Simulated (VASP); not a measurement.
# VN (Fm-3m) in VASP: settings compared, part 2 of 2

VASP 6.6.1. The steps go on from the part before.

## Step 3: Single point, PBE, collinear spin, ferromagnetic start

File INCAR:

```
SYSTEM = VN
PREC = Accurate ; ENCUT = 600
EDIFF = 1E-6 ; ISMEAR = -5
SIGMA = 0.1 ; LREAL = .FALSE.
LASPH = .TRUE. ; NELM = 200
ALGO = Normal ; ISIF = 2
LWAVE = .FALSE. ; LCHARG = .TRUE.
ISPIN = 2 ; MAGMOM = 0.3 0
LORBIT = 11 ; LMAXMIX = 4
GGA = PE ; LELF = .TRUE.
LVHAR = .TRUE. ; NBANDS = 20
GGA_COMPAT = .FALSE.
```

File KPOINTS:

```
regular mesh
0
G
  6 6 6
  0 0 0
```

File POSCAR:

```
VN
1.0
    0.0000000000      2.0624650000      2.0624650000
    2.0624650000      0.0000000000      2.0624650000
    2.0624650000      2.0624650000      0.0000000000
V N
1 1
Direct
    0.0000000000      0.0000000000      0.0000000000
    0.5000000000      0.5000000000      0.5000000000
```

Potentials or basis: VASP PAW PBE potentials, release 64 (V_sv, N).

Run with:

```bash
> cat potpaw_PBE.64/V_sv/POTCAR potpaw_PBE.64/N/POTCAR > POTCAR
> mpirun -np 1 vasp_std > vasp.out
```

OUTCAR:

```text
SYSTEM = VN
   PREC = Accurate
   ENCUT = 600
   EDIFF = 1E-6
   ISMEAR = -5
   LREAL = .FALSE.
   LASPH = .TRUE.
   NELM = 200
   ISIF = 2
   ISPIN = 2
   LORBIT = 11
   GGA = PE

 ion  position               nearest neighbor table
   1  0.000  0.000  0.000-   2 2.06   2 2.06   2 2.06   2 2.06   2 2.06   2 2.06
   2  0.500  0.500  0.500-   1 2.06   1 2.06   1 2.06   1 2.06   1 2.06   1 2.06

  LATTYP: Found a face centered cubic cell.
 ALAT       =     4.1249300000

  Lattice vectors:

 A1 = (   0.0000000000,   2.0624650000,   2.0624650000)
 A2 = (   2.0624650000,   0.0000000000,   2.0624650000)
 A3 = (   2.0624650000,   2.0624650000,   0.0000000000)

Analysis of symmetry for initial positions (statically):
=====================================================================
 Subroutine PRICEL returns:
 Original cell was already a primitive cell.

 Routine SETGRP: Setting up the symmetry group for a
 face centered cubic supercell.

 Subroutine GETGRP returns: Found 48 space group operations
 (whereof 48 operations were pure point group operations)
 out of a pool of 48 trial point group operations.

The static configuration has the point symmetry O_h .

Analysis of symmetry for dynamics (positions and initial velocities):
=====================================================================
 Subroutine PRICEL returns:
 Original cell was already a primitive cell.

 Routine SETGRP: Setting up the symmetry group for a
 face centered cubic supercell.

 Subroutine GETGRP returns: Found 48 space group operations
 (whereof 48 operations were pure point group operations)
 out of a pool of 48 trial point group operations.

The dynamic configuration has the point symmetry O_h .

Analysis of structural, dynamic, and magnetic symmetry:
=====================================================================
 Subroutine PRICEL returns:
[... 144 lines left out ...]
  ext. energy  EPLUGINS =         0.00000000
  ---------------------------------------------------
  free energy    TOTEN  =       -19.30392139 eV

  energy without entropy =      -19.30392139  energy(sigma->0) =      -19.30392139

 E-fermi :  11.8554     XC(G=0): -13.5914

 val. band max:       12.0082697947   @ k =  -0.3333   0.1667   0.0000
 cond. band min:      11.4628713288   @ k =   0.0000   0.0000   0.0000
 fundamental gap:     -0.5453984659
 Fermi energy:        11.8553669087

 spin component 1

 k-point     1 :       0.0000    0.0000    0.0000
  band No.  band energies     occupation
      1     -53.5022      1.00000
      2     -27.1379      1.00000
      3     -27.1379      1.00000
      4     -27.1379      1.00000
      5      -6.0319      1.00000
      6       9.6905      1.00000
[... 344 lines left out ...]
      6       5.4196      1.00000
[... 12 lines left out ...]
     19      35.7836      0.00000
     20      41.4606      0.00000
 Fermi energy:        11.8553669087

 spin component 2

 k-point     1 :       0.0000    0.0000    0.0000
  band No.  band energies     occupation
      1     -53.4937      1.00000
      2     -27.1295      1.00000
      3     -27.1295      1.00000
      4     -27.1295      1.00000
      5      -6.0316      1.00000
      6       9.6900      1.00000
[... 357 lines left out ...]
     19      35.7861      0.00000
     20      41.4613      0.00000

------------------------ aborting loop because EDIFF is reached ----------------------------------------

  FORCE on cell =-STRESS in cart. coord.  units (eV):
  Direction    XX          YY          ZZ          XY          YZ          ZX
  --------------------------------------------------------------------------------------
  -------------------------------------------------------------------------------------
  Total       -0.1253607     -0.1253607     -0.1253607      0.0000000     -0.0000000      0.0000000
  in kB      -11.4467522    -11.4467522    -11.4467522      0.0000000     -0.0000000      0.0000000
  external PRESSURE =     -11.4467522 kB  Pullay stress =       0.0000000 kB

 VOLUME and BASIS-vectors are now :
 -----------------------------------------------------------------------------
  energy-cutoff  :      600.00
  volume of cell :       17.55
      direct lattice vectors                 reciprocal lattice vectors
     0.000000000  2.062465000  2.062465000    -0.242428356  0.242428356  0.242428356
     2.062465000  0.000000000  2.062465000     0.242428356 -0.242428356  0.242428356
     2.062465000  2.062465000  0.000000000     0.242428356  0.242428356 -0.242428356

 POSITION                                       TOTAL-FORCE (eV/Angst)
 -----------------------------------------------------------------------------------
      0.00000      0.00000      0.00000        -0.000000      0.000000      0.000000
      2.06246      2.06246      2.06246         0.000000      0.000000      0.000000
 -----------------------------------------------------------------------------------
    total drift:                                0.000000     -0.000000     -0.000000

  FREE ENERGIE OF THE ION-ELECTRON SYSTEM (eV)
  ---------------------------------------------------
  free  energy   TOTEN  =       -19.3039213869 eV

  energy  without entropy=      -19.3039213869  energy(sigma->0) =      -19.30392139

 total charge

# of ion       s       p       d       tot
------------------------------------------
    1        2.237   6.277   3.147  11.661
    2        1.244   2.503   0.000   3.746
--------------------------------------------------
tot          3.481   8.779   3.147  15.407

 magnetization (x)

# of ion       s       p       d       tot
------------------------------------------
    1        0.000   0.000   0.008   0.008
    2       -0.000  -0.000   0.000  -0.000
--------------------------------------------------
tot          0.000  -0.000   0.008   0.008
```

OSZICAR:

```text
N       E                     dE             d eps       ncg     rms          rms(c)
DAV:   1     0.165562939939E+03    0.16556E+03   -0.96202E+03  1280   0.110E+03
DAV:   2    -0.186687394397E+02   -0.18423E+03   -0.17451E+03  1328   0.347E+02
DAV:   3    -0.245771660837E+02   -0.59084E+01   -0.58559E+01  1444   0.663E+01
DAV:   4    -0.246058392640E+02   -0.28673E-01   -0.28737E-01  1432   0.493E+00
DAV:   5    -0.246059873887E+02   -0.14812E-03   -0.14824E-03  1420   0.355E-01    0.298E+01
DAV:   6    -0.205065846927E+02    0.40994E+01   -0.17151E+01  1496   0.485E+01    0.993E+00
DAV:   7    -0.194613222651E+02    0.10453E+01   -0.61840E+00  1372   0.253E+01    0.995E+00
DAV:   8    -0.193221577329E+02    0.13916E+00   -0.59853E-01  1352   0.877E+00    0.144E+00
DAV:   9    -0.193049776892E+02    0.17180E-01   -0.40769E-02  1384   0.228E+00    0.396E-01
DAV:  10    -0.193040641314E+02    0.91356E-03   -0.40672E-03  1428   0.631E-01    0.340E-01
DAV:  11    -0.193039187143E+02    0.14542E-03   -0.34349E-04  1408   0.201E-01    0.150E-01
DAV:  12    -0.193038969973E+02    0.21717E-04   -0.66694E-05  1376   0.796E-02    0.383E-02
DAV:  13    -0.193039109814E+02   -0.13984E-04   -0.80239E-06  1328   0.249E-02    0.197E-02
DAV:  14    -0.193039141746E+02   -0.31932E-05   -0.10125E-06   916   0.927E-03    0.415E-03
DAV:  15    -0.193039154154E+02   -0.12409E-05   -0.72898E-08   664   0.246E-03    0.311E-03
DAV:  16    -0.193039190392E+02   -0.36238E-05   -0.16987E-07   676   0.389E-03    0.243E-03
DAV:  17    -0.193039204860E+02   -0.14468E-05   -0.26183E-08   660   0.141E-03    0.213E-03
DAV:  18    -0.193039213869E+02   -0.90089E-06   -0.53923E-09   668   0.671E-04
   1 F= -.19303921E+02 E0= -.19303921E+02  d E =0.000000E+00  mag=     0.0020
```

stdout:

```text
POSCAR found type information on POSCAR V N
 POSCAR found :  2 types and       2 ions
 scaLAPACK will be used
 LDA part: xc-table for (Slater+PW92), standard interpolation
 POSCAR, INCAR and KPOINTS ok, starting setup
 FFT: planning ... GRIDC
 FFT: planning ... GRID_SOFT
 FFT: planning ... GRID
 WAVECAR not read
 entering main loop
 -----------------------------------------------------------------------------
|                                                                             |
|           W    W    AA    RRRRR   N    N  II  N    N   GGGG   !!!           |
|           W    W   A  A   R    R  NN   N  II  NN   N  G    G  !!!           |
|           W    W  A    A  R    R  N N  N  II  N N  N  G       !!!           |
|           W WW W  AAAAAA  RRRRR   N  N N  II  N  N N  G  GGG   !            |
|           WW  WW  A    A  R   R   N   NN  II  N   NN  G    G                |
|           W    W  A    A  R    R  N    N  II  N    N   GGGG   !!!           |
|                                                                             |
|     Tetrahedron method does not include variations of the Fermi             |
|     occupations, so forces and stress will be inaccurate. We suggest        |
|     using a different smearing scheme ISMEAR = 1 or 2 for metals in         |
|     relaxations.                                                            |
|                                                                             |
 -----------------------------------------------------------------------------
```

Run time: 22 s. Hardware: 1 thread of Intel Xeon 8259CL, shared host; peak memory 0.15 GiB.

What came out:

* Free energy: -19.3039 eV
* Pressure: -1.1 GPa
* Band gap on the k mesh: zero (filled and empty bands overlap)
* Net moment: 0.01 μB per cell
* Valence electrons inside the program's atomic spheres: V 11.66; N 3.75

Levels at points of the mesh, in eV from the Fermi level:
Spin up:
| k point | band 5 | band 6 | band 7 | band 8 | band 9 | band 10 | band 11 | band 12 | band 13 | band 14 |
| --- | --- | --- | --- | --- | --- | --- | --- | --- | --- | --- |
| (0.00, 0.00, 0.00) | -17.89 | -2.16 | -2.16 | -2.16 | -1.46 | -1.46 | -1.46 | -0.39 | -0.39 | 6.01 |
| (0.50, 0.00, 0.00) | -15.19 | -8.81 | -6.00 | -6.00 | 0.66 | 0.66 | 1.52 | 5.05 | 5.05 | 6.30 |
| (0.50, 0.50, 0.00) | -16.10 | -6.59 | -3.73 | -3.59 | -3.59 | 0.58 | 1.28 | 1.28 | 2.74 | 10.45 |
Spin down:
```csv
k point,band 6,band 7,band 8,band 9,band 10,band 11,band 12,band 13
"(0.00, 0.00, 0.00)",-2.17,-2.17,-2.17,-1.45,-1.45,-1.45,-0.39,-0.39
"(0.50, 0.00, 0.00)",-8.80,-6.00,-6.00,0.67,0.67,1.53,5.05,5.05
"(0.50, 0.50, 0.00)",-6.59,-3.72,-3.59,-3.59,0.58,1.29,1.29,2.75
```

Caveat: the k points lie up to 0.44 Å⁻¹ apart, too coarse for converged energies and pressures of a metal; tetrahedron occupations give inexact forces and stress in metals.

## Step 4: Single point, PBE, collinear spin, ferromagnetic start

File INCAR:

```
  ALGO = Normal
  EDIFF = 1E-6
  ENCUT = 600
  GGA = PE
  GGA_COMPAT = F
  ISIF = 2
  ISMEAR = 0
  ISPIN = 2
  LASPH = T
  LCHARG = T
  LELF = T
  LMAXMIX = 4
  LORBIT = 11
  LREAL = F
  LVHAR = T
  LWAVE = F
  MAGMOM = 0.3 -0.01
  NBANDS = 20
  NELM = 200
  PREC = Accurate
  SIGMA = 0.1
```

File KPOINTS:

```
k-points
0
Gamma
  6 6 6
```

POSCAR is that of step 3.

Potentials or basis: VASP PAW PBE potentials, release 64 (V_sv, N).

Run with:

```bash
> cat potpaw_PBE.64/V_sv/POTCAR potpaw_PBE.64/N/POTCAR > POTCAR
> mpirun -np 1 vasp_std > vasp.out
```

OUTCAR:

```text
EDIFF = 1E-6
   ENCUT = 600
   GGA = PE
   ISIF = 2
   ISMEAR = 0
   ISPIN = 2
   LASPH = T
   LORBIT = 11
   LREAL = F
   NELM = 200
   PREC = Accurate

 ion  position               nearest neighbor table
   1  0.000  0.000  0.000-   2 2.06   2 2.06   2 2.06   2 2.06   2 2.06   2 2.06
   2  0.500  0.500  0.500-   1 2.06   1 2.06   1 2.06   1 2.06   1 2.06   1 2.06

  LATTYP: Found a face centered cubic cell.
 ALAT       =     4.1249300000
[... 941 lines left out ...]
  in kB       -1.8860530     -1.8860530     -1.8860530      0.0000000      0.0000000     -0.0000000
  external PRESSURE =      -1.8860530 kB  Pullay stress =       0.0000000 kB

 VOLUME and BASIS-vectors are now :
 -----------------------------------------------------------------------------
  energy-cutoff  :      600.00
  volume of cell :       17.55
      direct lattice vectors                 reciprocal lattice vectors
     0.000000000  2.062465000  2.062465000    -0.242428356  0.242428356  0.242428356
     2.062465000  0.000000000  2.062465000     0.242428356 -0.242428356  0.242428356
     2.062465000  2.062465000  0.000000000     0.242428356  0.242428356 -0.242428356

 POSITION                                       TOTAL-FORCE (eV/Angst)
 -----------------------------------------------------------------------------------
      0.00000      0.00000      0.00000         0.000000      0.000000      0.000000
      2.06246      2.06246      2.06246        -0.000000      0.000000      0.000000
 -----------------------------------------------------------------------------------
    total drift:                                0.000000     -0.000000     -0.000000

  FREE ENERGIE OF THE ION-ELECTRON SYSTEM (eV)
  ---------------------------------------------------
  free  energy   TOTEN  =       -19.2738033180 eV

  energy  without entropy=      -19.2656606235  energy(sigma->0) =      -19.26973197

 total charge

# of ion       s       p       d       tot
------------------------------------------
    1        2.238   6.276   3.151  11.664
    2        1.244   2.502   0.000   3.746
--------------------------------------------------
tot          3.482   8.778   3.151  15.410

 magnetization (x)

# of ion       s       p       d       tot
------------------------------------------
    1        0.001   0.002   0.323   0.326
    2       -0.001  -0.011   0.000  -0.012
--------------------------------------------------
tot          0.001  -0.009   0.323   0.315
```

OSZICAR:

```text
N       E                     dE             d eps       ncg     rms          rms(c)
DAV:   1     0.165547830169E+03    0.16555E+03   -0.96204E+03  1280   0.110E+03
DAV:   2    -0.186673902222E+02   -0.18422E+03   -0.17411E+03  1328   0.346E+02
DAV:   3    -0.245716799414E+02   -0.59043E+01   -0.58489E+01  1444   0.663E+01
DAV:   4    -0.246001761370E+02   -0.28496E-01   -0.28491E-01  1432   0.492E+00
DAV:   5    -0.246003240027E+02   -0.14787E-03   -0.14787E-03  1420   0.354E-01    0.297E+01
DAV:   6    -0.203796273668E+02    0.42207E+01   -0.14908E+01  1496   0.477E+01    0.947E+00
DAV:   7    -0.194102582845E+02    0.96937E+00   -0.51199E+00  1380   0.244E+01    0.985E+00
DAV:   8    -0.193025561217E+02    0.10770E+00   -0.71297E-01  1352   0.899E+00    0.168E+00
DAV:   9    -0.192743674147E+02    0.28189E-01   -0.59635E-02  1404   0.293E+00    0.391E-01
DAV:  10    -0.192741126874E+02    0.25473E-03   -0.51985E-03  1392   0.645E-01    0.339E-01
DAV:  11    -0.192738929179E+02    0.21977E-03   -0.31392E-04  1420   0.188E-01    0.154E-01
DAV:  12    -0.192737970478E+02    0.95870E-04   -0.16010E-04  1376   0.144E-01    0.444E-02
DAV:  13    -0.192738025565E+02   -0.55087E-05   -0.83249E-06  1332   0.236E-02    0.197E-02
DAV:  14    -0.192738033180E+02   -0.76153E-06   -0.15811E-06   976   0.151E-02
   1 F= -.19273803E+02 E0= -.19269732E+02  d E =-.814269E-02  mag=     0.3310
```

Run time: 16 s. Hardware: 1 thread of Intel Xeon 8259CL, shared host; peak memory 0.15 GiB.

What came out:

```
Free energy                                           : -19.2738 eV
Pressure                                              : -0.2 GPa
Net moment                                            : 0.33 μB per cell
Site moments                                          : V +0.33; N -0.01 μB
Valence electrons inside the program's atomic spheres : V 11.66; N 3.75
```

Caveat: the k points lie up to 0.44 Å⁻¹ apart; a moment this small can come from the mesh or the smearing.

## Step 5: Summary

| level | smearing | gap on the mesh (eV) | pressure (GPa) | moment (μB) |
| --- | --- | --- | --- | --- |
| PBE+D3(BJ) | gaussian 0.1 eV | none | -8.9 | 0.33 |
| PBE | tetrahedron | none | -1.1 | 0.01 |
| PBE | gaussian 0.1 eV | none | -0.2 | 0.33 |

Alike in all rows: task single point; potentials or basis VASP PAW PBE potentials, release 64 (V_sv, N); spin collinear, ferromagnetic start; cell as given; k mesh 6 × 6 × 6; cutoff (eV) 600.

Caveats: all runs use coarse meshes; a moment this small can come from the mesh or the smearing (at least some runs); tetrahedron occupations give inexact forces and stress in metals (at least some runs).

Absolute energies hang on the potentials; compare differences alone.

The gap in the log of VASP goes by the Fermi energy; the results here count the filled bands.